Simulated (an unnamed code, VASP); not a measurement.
# One calculation of SnO2, two programs

The input INCAR:

```
PREC     = Accurate       # precision mode
ENCUT    = 520            # plane-wave cutoff, eV
EDIFF    = 1E-6           # SCF threshold, eV
ISMEAR   = 0              # smearing method
SIGMA    = 0.05           # smearing width, eV
LREAL    = F              # projectors in reciprocal space
LASPH    = T              # aspherical terms in the spheres
NELM     = 60             # most SCF steps
ALGO     = Normal         # electronic algorithm
ISIF     = 2              # what is computed and relaxed
LWAVE    = F              # write WAVECAR
LCHARG   = F              # write CHGCAR
GGA      = PE             # functional
NBANDS   = 35             # bands
```

The input KPOINTS:

```
regular mesh
0
Gamma
  6 6 8
```

POSCAR

```
SnO2
1.0
    4.8539386023      0.0000000000      0.0000000000
    0.0000000000      4.8539523402      0.0000000000
    0.0000000000      0.0000000000      3.2031140837
Sn O
2 4
Direct
    0.5000000000      0.5000000000      0.5000000000
    0.0000000000      0.0000000000      0.0000000000
    0.2699560347      0.2700139271      0.0000000000
    0.7699560347      0.2299860729      0.5000000000
    0.2300439653      0.7700139271      0.5000000000
    0.7300439653      0.7299860729      0.0000000000
```

Input for the unnamed code:

```yaml
crystal:
  lattice:
    - [4.8539386023, 0.0, 0.0]
    - [0.0, 4.8539523402, 0.0]
    - [0.0, 0.0, 3.2031140837]
  atoms:
    - { symbol: Sn, position: [0.5, 0.5, 0.5] }
    - { symbol: Sn, position: [0.0, 0.0, 0.0] }
    - { symbol: O, position: [0.2699560347, 0.2700139271, 0.0] }
    - { symbol: O, position: [0.7699560347, 0.2299860729, 0.5] }
    - { symbol: O, position: [0.2300439653, 0.7700139271, 0.5] }
    - { symbol: O, position: [0.7300439653, 0.7299860729, 0.0] }
basis:
  ecutwfc: 520.0
kpoints:
  mp_grid: { grid: [6, 6, 8] }
hamiltonian:
  xc: pbe
  pseudopotentials: { kind: paw, paw: { folder: soft_1 } }
scf:
  occupations: { method: gaussian, width: 0.05 }
output:
  forces: true
  stress: true
  eigenvalues: true
```

Alike in both runs: task single point; functional PBE; k mesh 6 × 6 × 8; occupations gaussian, width 0.05 eV; no spin polarisation.

|  | VASP | unnamed code |
| --- | --- | --- |
| version | VASP 6.6.1 | unnamed code |
| potentials or method | VASP PAW PBE potentials, release 64 (Sn_d, O) | scalar-relativistic, plane waves, PAW |
| plane-wave cutoff (eV) | 520 | 520 |
| valence electrons in the cell | 52 | 52 |

```tsv
	VASP	unnamed code	unnamed code less VASP
gap on the k mesh at the Fermi level (eV)	0.04	0.05	+0.014
least direct gap on the mesh (eV)	0.04	0.05	+0.014
pressure (GPa)	9.8	9.4	-0.37
traceless stress, the component that is largest in VASP (GPa)	-6.02	-5.83	+0.186
rms of the force components (eV/Å)	2.175	2.156	-0.0190
```

Atom by atom the forces differ by 0.019 eV/Å (rms over components).

Cost of the runs:

|  | unnamed code | VASP |
| --- | --- | --- |
| wall time | 2.9 s | not given |
| run on | 2 threads | 1 core |
| processor | AMD EPYC 9R45 (Zen 5) | Intel Xeon Platinum 8259CL (Skylake/Cascade Lake) |
| launch command | `dft run input.yaml --threads 2 --pin off --max-ram 4096MiB --backend cpu --events-out ev --progress --plain --runs-dir out` | `mpirun -np 1 vasp_std > vasp.out` |

Each run was timed once on a shared host, so it is rough. A run may also have computed things that aren't shown. The unnamed code was a development build.
